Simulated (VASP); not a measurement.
# TaWSe2S2 (an interface model) in VASP: single point with PBEsol

Aim: the single point of TaWSe2S2 (an interface model) with PBEsol.

Program: VASP 6.6.1. These are calculated values, not measurements. Logs are shortened: lines on timing, memory, paths and dates and some standing lists are left out, and cuts for length are marked.

**1. The cell of the first run**

The cell holds layers of an interface, 6 atoms: a = 3.268 Å, b = 3.268 Å, c = 24.680 Å, α = 90.00°, β = 90.00°, γ = 120.00°.

**2. Single point, PBEsol**

INCAR reads:

```
PREC = Accurate ; ENCUT = 400
EDIFF = 1E-6 ; ISMEAR = 0
SIGMA = 0.04 ; LREAL = F
LASPH = T ; NELM = 120
ALGO = Normal ; ISIF = 2
LWAVE = F ; LCHARG = F
LDIPOL = T ; IDIPOL = 3
DIPOL = 0.5 0.5 0.502 ; GGA = PS
NBANDS = 34 ; GGA_COMPAT = F
NELMDL = -8
```

KPOINTS reads:

```
regular mesh
0
Gamma
  12 12 1
```

POSCAR reads:

```
TaWSe2S2
1.0
    3.2678454679      0.0000000000      0.0000000000
   -1.6339227340      2.8300371909      0.0000000000
    0.0000000000      0.0000000000     24.6800000000
Se W S Ta
2 1 2 1
Direct
    0.6666666667      0.3333333333      0.3120693011
    0.6666666667      0.3333333333      0.4474664611
    0.3333333333      0.6666666667      0.3798825136
    0.0000000000      0.0000000000      0.5616933450
    0.0000000000      0.0000000000      0.6885653408
    0.3333333333      0.6666666667      0.6249097482
```

Potentials or basis: VASP PAW PBE potentials, release 64 (Se, W_sv, S, Ta_pv).

Started as:

```
$ cat potpaw_PBE.64/Se/POTCAR potpaw_PBE.64/W_sv/POTCAR potpaw_PBE.64/S/POTCAR potpaw_PBE.64/Ta_pv/POTCAR > POTCAR
$ mpirun -np 1 vasp_std > vasp.out
```

OUTCAR:

```text
PREC = Accurate
   ENCUT = 400
   EDIFF = 1E-6
   ISMEAR = 0
   LREAL = F
   LASPH = T
   NELM = 120
   ISIF = 2
   GGA = PS
   NELMDL = -8

 ion  position               nearest neighbor table
   1  0.667  0.333  0.312-   3 2.52   3 2.52   3 2.52
   2  0.667  0.333  0.447-   3 2.52   3 2.52   3 2.52
   3  0.333  0.667  0.380-   2 2.52   2 2.52   2 2.52   1 2.52   1 2.52   1 2.52
   4  0.000  0.000  0.562-   6 2.45   6 2.45   6 2.45
   5  0.000  0.000  0.689-   6 2.46   6 2.46   6 2.46
   6  0.333  0.667  0.625-   4 2.45   4 2.45   4 2.45   5 2.46   5 2.46   5 2.46

  LATTYP: Found a hexagonal cell.
 ALAT       =     3.2678454679
 C/A-ratio  =     7.5523767089

  Lattice vectors:

 A1 = (   3.2678454679,   0.0000000000,   0.0000000000)
 A2 = (  -1.6339227340,   2.8300371909,   0.0000000000)
 A3 = (   0.0000000000,   0.0000000000,  24.6800000000)

Analysis of symmetry for initial positions (statically):
=====================================================================
 Subroutine PRICEL returns:
 Original cell was already a primitive cell.

 Routine SETGRP: Setting up the symmetry group for a
 hexagonal supercell.

 Subroutine GETGRP returns: Found  6 space group operations
 (whereof  6 operations were pure point group operations)
 out of a pool of 24 trial point group operations.

The static configuration has the point symmetry C_3v.

Analysis of symmetry for dynamics (positions and initial velocities):
=====================================================================
 Subroutine PRICEL returns:
 Original cell was already a primitive cell.

 Routine SETGRP: Setting up the symmetry group for a
 hexagonal supercell.

 Subroutine GETGRP returns: Found  6 space group operations
 (whereof  6 operations were pure point group operations)
 out of a pool of 24 trial point group operations.

The dynamic configuration has the point symmetry C_3v.

 Subroutine INISYM returns: Found  6 space group operations
 (whereof  6 operations are pure point group operations),
 and found     1 'primitive' translations

----------------------------------------------------------------------------------------

                                     Primitive cell

  volume of cell :     228.2437

  direct lattice vectors                    reciprocal lattice vectors
     3.267845468  0.000000000  0.000000000     0.306012022  0.176676123  0.000000000
    -1.633922734  2.830037191  0.000000000     0.000000000  0.353352247  0.000000000
     0.000000000  0.000000000 24.680000000     0.000000000  0.000000000  0.040518639

  length of vectors
     3.267845468  3.267845468 24.680000000     0.353352247  0.353352247  0.040518639

  position of ions in fractional coordinates (direct lattice)
     0.666666667  0.333333333  0.312069301
     0.666666667  0.333333333  0.447466461
     0.333333333  0.666666667  0.379882514
     0.000000000  0.000000000  0.561693345
     0.000000000  0.000000000  0.688565341
     0.333333333  0.666666667  0.624909748

  ion indices of the primitive-cell ions
   primitive index   ion index
                 1           1
                 2           2
                 3           3
                 4           4
                 5           5
                 6           6

----------------------------------------------------------------------------------------

 KPOINTS: regular mesh

Automatic generation of k-mesh.
 Grid dimensions read from file:
 generate k-points for:   12   12    1

 Generating k-lattice:

  Cartesian coordinates                     Fractional coordinates (reciprocal lattice)
     0.025501002  0.014723010  0.000000000     0.083333333 -0.000000000  0.000000000
     0.000000000  0.029446021  0.000000000     0.000000000  0.083333333  0.000000000
     0.000000000  0.000000000  0.040518639     0.000000000  0.000000000  1.000000000

  Length of vectors
     0.029446021  0.029446021  0.040518639

  Shift w.r.t. Gamma in fractional coordinates (k-lattice)
     0.000000000  0.000000000  0.000000000

 Subroutine IBZKPT returns following result:
 ===========================================

 Found     19 irreducible k-points:

 Following reciprocal coordinates:
            Coordinates               Weight
  0.000000  0.000000  0.000000      1.000000
  0.083333  0.000000  0.000000      6.000000
  0.166667  0.000000  0.000000      6.000000
  0.250000  0.000000  0.000000      6.000000
  0.333333  0.000000  0.000000      6.000000
  0.416667  0.000000  0.000000      6.000000
[... 11 lines left out ...]
  0.333333  0.250000  0.000000     12.000000
  0.333333  0.333333  0.000000      2.000000
   k-points           NKPTS =     19   k-points in BZ     NKDIM =     19   number of bands    NBANDS=     34
   number of dos      NEDOS =    301   number of ions     NIONS =      6
   total plane-waves  NPLWV =  93312
   dimension x,y,z NGX =    24 NGY =   24 NGZ =  162
   dimension x,y,z NGXF=    48 NGYF=   48 NGZF=  324
   ions per type =               2   1   2   1
   NGX,Y,Z   is equivalent  to a cutoff of  12.21, 12.21, 10.91 a.u.
   NGXF,Y,Z  is equivalent  to a cutoff of  24.42, 24.42, 21.82 a.u.
 SYSTEM =  unknown system
   PREC   = accura    normal or accurate (medium, high low for compatibility)
   ISTART =      0    job   : 0-new  1-cont  2-samecut
   ICHARG =      2    charge: 1-file 2-atom 10-const
   ISPIN  =      1    spin polarized calculation?
   LNONCOLLINEAR =      F non collinear calculations
   LSORBIT =      F    spin-orbit coupling
   LASPH  =      T    aspherical Exc in radial PAW
   ENCUT  =  400.0 eV  29.40 Ry    5.42 a.u.   5.33  5.33 40.25*2*pi/ulx,y,z
   NELM   =    120;   NELMIN=  2; NELMDL= -8     # of ELM steps
   EDIFF  = 0.1E-05   stopping-criterion for ELM
   LREAL  =      F    real-space projection
   EDIFFG = 0.1E-04   stopping-criterion for IOM
   NSW    =      0    number of steps for IOM
   IBRION =     -1    ionic relax: 0-MD 1-quasi-New 2-CG
   NFREE  =      0    steps in history (QN), initial steepest desc. (CG)
   ISIF   =      2    stress and relaxation
   ISYM   =      2    0-nonsym 1-usesym 2-fastsym
   POTIM  = 0.5000    time-step for ionic-motion
   TEBEG  =    0.0;   TEEND  =   0.0 temperature during run
   PSTRESS=    0.0 pullay stress
   NELECT =      49.0000    total number of electrons
   NUPDOWN=      -1.0000    fix difference up-down
   EMIN   =  10.00;   EMAX   =-10.00  energy-range for DOS
   EFERMI =   0.00;   METHOD = LEGACY
   ISMEAR =     0;   SIGMA  =   0.04  broadening in eV -4-tet -1-fermi 0-gaus
   EFERMI_NEDOS =   21; number of points for ismear=-14 and -15
   IALGO  =     38    algorithm
   IMIX   =      4    mixing-type and parameters
     AMIX     =   0.40;   BMIX     =  1.00
     AMIX_MAG =   1.60;   BMIX_MAG =  1.00
  volume/ion in A,a.u.               =      38.04       256.71
  Fermi-wavevector in a.u.,A,eV,Ry     =   0.980258  1.852420 13.073928  0.960907
  Thomas-Fermi vector in A             =   2.111175
   LORBIT       =      0    0 simple, 1 ext, 2 COOP (PROOUT), +10 PAW based schemes
   GGA     = PS    functional components
   LHFCALC =     F    Hartree Fock is set to
   AEXX    =    0.0000 exact exchange contribution
   IVDW    =     0    specifies the selected vdW correction
   LEPSILON=     F    determine dielectric tensor
   LRPA    =     F    only Hartree local field effects (RPA)
 non-spin polarized calculation
 Gauss-broadening in eV      SIGMA  =   0.04
  energy-cutoff  :      400.00
  volume of cell :      228.24
 maximum number of plane-waves:      4197
 NGX is ok and might be reduce to    24
   NGX = 11   NGY = 11   NGZ = 81

 dipolmoment           0.000000      0.000000     -0.885497 electrons x Angstroem

 number of electron      48.9999997 magnetization

 dipolmoment           0.000000      0.000000      0.043540 electrons x Angstroem

 Free energy of the ion-electron system (eV)
  ---------------------------------------------------
  ext. energy  EPLUGINS =         0.00000000
  ---------------------------------------------------
  free energy    TOTEN  =       -47.85891012 eV

  energy without entropy =      -47.85793808  energy(sigma->0) =      -47.85842410

 E-fermi :   0.0266     XC(G=0):  -5.9228

 val. band max:        0.0048222988   @ k =   0.2500   0.0000   0.0000
 cond. band min:       0.0550302450   @ k =   0.3333   0.3333   0.0000
 fundamental gap:      0.0502079462
 Fermi energy:         0.0265515289

 k-point     1 :       0.0000    0.0000    0.0000
  band No.  band energies     occupation
      1     -73.9124      2.00000
      2     -38.1753      2.00000
      3     -38.0316      2.00000
      4     -38.0316      2.00000
      5     -34.2855      2.00000
      6     -34.1326      2.00000
[... 26 lines left out ...]
     33       3.5340      0.00000
     34       4.6311      0.00000

 k-point     2 :       0.0833    0.0000    0.0000
  band No.  band energies     occupation
      1     -73.9116      2.00000
      2     -38.1720      2.00000
      3     -38.0488      2.00000
      4     -38.0356      2.00000
      5     -34.2806      2.00000
      6     -34.1584      2.00000
[... 26 lines left out ...]
     33       3.7080      0.00000
     34       4.8964      0.00000

 k-point     3 :       0.1667    0.0000    0.0000
  band No.  band energies     occupation
      1     -73.9095      2.00000
      2     -38.1629      2.00000
      3     -38.0957      2.00000
      4     -38.0466      2.00000
      5     -34.2672      2.00000
      6     -34.2284      2.00000
[... 26 lines left out ...]
     33       4.2286      0.00000
     34       5.3284      0.00000

 k-point     4 :       0.2500    0.0000    0.0000
  band No.  band energies     occupation
      1     -73.9066      2.00000
      2     -38.1591      2.00000
      3     -38.1505      2.00000
      4     -38.0615      2.00000
      5     -34.3224      2.00000
      6     -34.2487      2.00000
[... 26 lines left out ...]
     33       4.7941      0.00000
     34       5.8855      0.00000

 k-point     5 :       0.3333    0.0000    0.0000
  band No.  band energies     occupation
      1     -73.9037      2.00000
      2     -38.2217      2.00000
      3     -38.1381      2.00000
      4     -38.0764      2.00000
      5     -34.4147      2.00000
      6     -34.2302      2.00000
[... 436 lines left out ...]
 k-point    17 :       0.2500    0.2500    0.0000
  band No.  band energies     occupation
      1     -73.9009      2.00000
      2     -38.2372      2.00000
      3     -38.1389      2.00000
      4     -38.1257      2.00000
      5     -34.4373      2.00000
      6     -34.2903      2.00000
[... 26 lines left out ...]
     33       5.6640      0.00000
     34       6.3654      0.00000

 k-point    18 :       0.3333    0.2500    0.0000
  band No.  band energies     occupation
      1     -73.8998      2.00000
      2     -38.2403      2.00000
      3     -38.1642      2.00000
      4     -38.1211      2.00000
      5     -34.4418      2.00000
      6     -34.3274      2.00000
[... 26 lines left out ...]
     33       5.4844      0.00000
     34       6.1569      0.00000

 k-point    19 :       0.3333    0.3333    0.0000
  band No.  band energies     occupation
      1     -73.8994      2.00000
      2     -38.2207      2.00000
      3     -38.1944      2.00000
      4     -38.1195      2.00000
      5     -34.4142      2.00000
      6     -34.3707      2.00000
[... 26 lines left out ...]
     33       5.5326      0.00000
     34       6.2199      0.00000

------------------------ aborting loop because EDIFF is reached ----------------------------------------

 vacuum level on the upper side and lower side of the slab       (xc-potential included)         0.070        -0.754

  FORCE on cell =-STRESS in cart. coord.  units (eV):
  Direction    XX          YY          ZZ          XY          YZ          ZX
  --------------------------------------------------------------------------------------
  -------------------------------------------------------------------------------------
  Total        1.2686492      1.2686492      1.0425934     -0.0000000     -0.0000000      0.0000000
  in kB        8.9053980      8.9053980      7.3185785     -0.0000000     -0.0000000      0.0000000
  external PRESSURE =       8.3764582 kB  Pullay stress =       0.0000000 kB

 VOLUME and BASIS-vectors are now :
 -----------------------------------------------------------------------------
  energy-cutoff  :      400.00
  volume of cell :      228.24
      direct lattice vectors                 reciprocal lattice vectors
     3.267845468  0.000000000  0.000000000     0.306012022  0.176676123  0.000000000
    -1.633922734  2.830037191  0.000000000     0.000000000  0.353352247  0.000000000
     0.000000000  0.000000000 24.680000000     0.000000000  0.000000000  0.040518639

 POSITION                                       TOTAL-FORCE (eV/Angst)
 -----------------------------------------------------------------------------------
      1.63392      0.94335      7.70187         0.000000     -0.000000     -0.116579
      1.63392      0.94335     11.04347        -0.000000      0.000000      0.045402
     -0.00000      1.88669      9.37550        -0.000000      0.000000     -0.045935
      0.00000      0.00000     13.86259         0.000000      0.000000      0.004044
      0.00000      0.00000     16.99379         0.000000     -0.000000      0.073980
     -0.00000      1.88669     15.42277        -0.000000      0.000000      0.039088
 -----------------------------------------------------------------------------------
    total drift:                                0.000000     -0.000000     -0.000292

  FREE ENERGIE OF THE ION-ELECTRON SYSTEM (eV)
  ---------------------------------------------------
  free  energy   TOTEN  =       -47.8589101249 eV

  energy  without entropy=      -47.8579380789  energy(sigma->0) =      -47.85842410

 vacuum level on the upper side and lower side of the slab         5.748         4.902
```

Run time: 6.9 min. Hardware: 1 thread of Intel Xeon 8481C, shared host; peak memory 0.36 GiB.

What came out:

```yaml
Free_energy: -47.8589 eV
Largest_force: 0.117 eV/Å
Band_gap_on_the_k_mesh: zero (an odd number of electrons rules out a gap without spin polarisation)
```

Forces on the atoms (eV/Å):
```
Se   0.000  0.000 -0.117
Se   0.000  0.000  0.045
W    0.000  0.000 -0.046
S    0.000  0.000  0.004
S    0.000  0.000  0.074
Ta   0.000  0.000  0.039
```

Levels at points of the mesh, in eV from the Fermi level:
```tsv
k point	band 22	band 23	band 24	band 25	band 26	band 27
(0.00, 0.00, 0.00)	-1.17	-1.17	-0.16	1.22	3.03	3.03
(0.50, 0.00, 0.00)	-1.16	-0.95	-0.82	-0.28	2.53	2.88
```

Caveat: the PAW data sets were made with another functional, which shifts forces and pressure a little; spin-orbit coupling is left out, which moves the levels of the heavy elements; an odd number of electrons without spin polarisation forces a metal; a magnetic or distorted state may lie lower.

The gap in the log of VASP goes by the Fermi energy; the results here count the filled bands.